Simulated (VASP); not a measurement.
A run of VASP 6.6.1 is set up as follows.

POSCAR

```
BaTiO3
1.0
    3.6605919700      0.0000000000      0.0000000000
    0.0000000000      2.6044486560      3.3923708668
    0.0000000000     -2.6044486560      3.3923708668
Ba Ti O
1 1 3
Direct
    0.0000000000      0.0044061013      0.0044061013
    0.5000000000      0.5135753574      0.5135753574
    0.0000000000      0.4947134011      0.4947134011
    0.5000000000      0.4954342955      0.9880908446
    0.5000000000      0.9880908446      0.4954342955
```

INCAR.step1

```
SYSTEM = BaTiO3
PREC = Accurate
ENCUT = 520
ISMEAR = 0
SIGMA = 0.05
LREAL = .False.
LASPH = .True.
NELM = 150
LMAXMIX = 4
LDAU = .True.
LDAUTYPE = 2
LDAUL = -1 2 -1
LDAUU = 0 4 0
LDAUJ = 0 0 0
NBANDS = 28
GGA = PE
ALGO = Normal
EDIFF = 1E-4
LWAVE = .True.
LCHARG = .False.
```

The input INCAR.step2:

```
SYSTEM = BaTiO3
PREC = Accurate
ENCUT = 520
EDIFF = 1E-6
ISMEAR = 0
SIGMA = 0.05
LREAL = .False.
LASPH = .True.
NELM = 150
ALGO = Normal
ISIF = 2
LWAVE = .False.
LCHARG = .True.
LMAXMIX = 4
LDAU = .True.
LDAUTYPE = 2
LDAUL = -1 2 -1
LDAUU = 0 4 0
LDAUJ = 0 0 0
LDAUPRINT = 1
METAGGA = R2SCAN
LMIXTAU = .True.
LELF = .True.
LVHAR = .True.
NBANDS = 28
ISTART = 1
```

File KPOINTS:

```
regular mesh
0
Gamma
  6 6 6
  0 0 0
```

Potentials or basis: VASP PAW PBE potentials, release 64 (Ba_sv, Ti_sv, O).

The run is started by

```sh
$ cat potpaw_PBE.64/Ba_sv/POTCAR potpaw_PBE.64/Ti_sv/POTCAR potpaw_PBE.64/O/POTCAR > POTCAR
$ cp INCAR.step1 INCAR
$ mpirun -np 1 vasp_std > vasp.out
$ cp INCAR.step2 INCAR
$ mpirun -np 1 vasp_std > vasp.out
```

**Question.** Predict the pressure.

**Answer.** 11.5 GPa.

**Question.** Estimate the band gap on the k mesh.

**Answer.** 1.25 eV.

**Question.** Estimate the largest force.

**Answer.** 1.678 eV/Å.

Eigenvalues of the final occupation matrices:
| site | spin | trace | eigenvalues |
| --- | --- | --- | --- |
| site 2 d | 1 | 0.80 | 0.09 0.11 0.12 0.21 0.28 |
| site 2 d | 2 | 0.80 | 0.09 0.11 0.12 0.21 0.28 |

Caveat: the stress differs along the axes, from -33 to 35 GPa; the PAW data sets were made with another functional, which shifts forces and pressure a little; spin-orbit coupling is left out, which moves the levels of the heavy elements. A k mesh can miss the band edges.

Run time: the r2SCAN+U single point behind this (5 atoms in its input) took 4.6 min of wall time on one MPI rank of Intel Xeon 8481C. The host was shared with other jobs.
